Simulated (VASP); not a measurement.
Set up this calculation in VASP 6.6.1, as the native input.

* Task: relaxation of cell and atoms
* Functional: LDA
* Potentials or basis: VASP PAW LDA potentials, release 64 (Ta_pv, N)
* Cutoff: 600 eV
* k mesh: 8 × 8 × 8
* Occupations: gaussian, width 0.1 eV
* Spin: no spin polarisation
* Dipole correction: no
* Further INCAR settings: ALGO = Normal; EDIFF = 1e-07; IBRION = 2; EDIFFG = -0.05; NSW = 100; ISIF = 3

The structure of TaN lies in POSCAR:

```
TaN
1.0
    0.0000000000      2.2113230000      2.2113230000
    2.2113230000      0.0000000000      2.2113230000
    2.2113230000      2.2113230000      0.0000000000
Ta N
1 1
Direct
    0.5000000000      0.5000000000      0.5000000000
    0.0000000000      0.0000000000      0.0000000000
```

One way to write it, as run:

INCAR

```
SYSTEM = TaN
PREC = Accurate ; ENCUT = 600
EDIFF = 1E-7 ; ISMEAR = 0
SIGMA = 0.1 ; LREAL = .False.
LASPH = .True. ; NELM = 120
ALGO = Normal ; ISIF = 3
LWAVE = .False. ; LCHARG = .False.
GGA = CA ; IBRION = 2
NSW = 100 ; EDIFFG = -0.05
GGA_COMPAT = .False. ; NELMIN = 4
```

KPOINTS

```
regular mesh
0
Gamma
  8 8 8
  0 0 0
```

Potentials or basis: VASP PAW LDA potentials, release 64 (Ta_pv, N).

Launch:

```bash
$ cat potpaw_LDA.64/Ta_pv/POTCAR potpaw_LDA.64/N/POTCAR > POTCAR
$ mpirun -np 1 vasp_std > vasp.out
```

It gave:

```json
{
 "Relaxed volume": "10.36 Å³/atom",
 "Relaxed cell": "a = 3.082 Å, b = 3.082 Å, c = 3.082 Å, α = 60.00°, β = 60.00°, γ = 60.00°",
 "Space group after relaxing (to 0.1 Å)": "Fm-3m (No. 225)",
 "Energy gained by relaxing": "23.7 meV/atom",
 "Ionic steps": "3",
 "Pressure after relaxing": "-0.7 GPa"
}
```

Caveat: the highest band is partly filled, so the run has too few bands.

Wall time 25 s on 1 thread of Intel(R) Xeon(R) Platinum 8259CL CPU @ 2.50GHz (Skylake/Cascade Lake), on a shared host, peak memory 0.16 GiB.
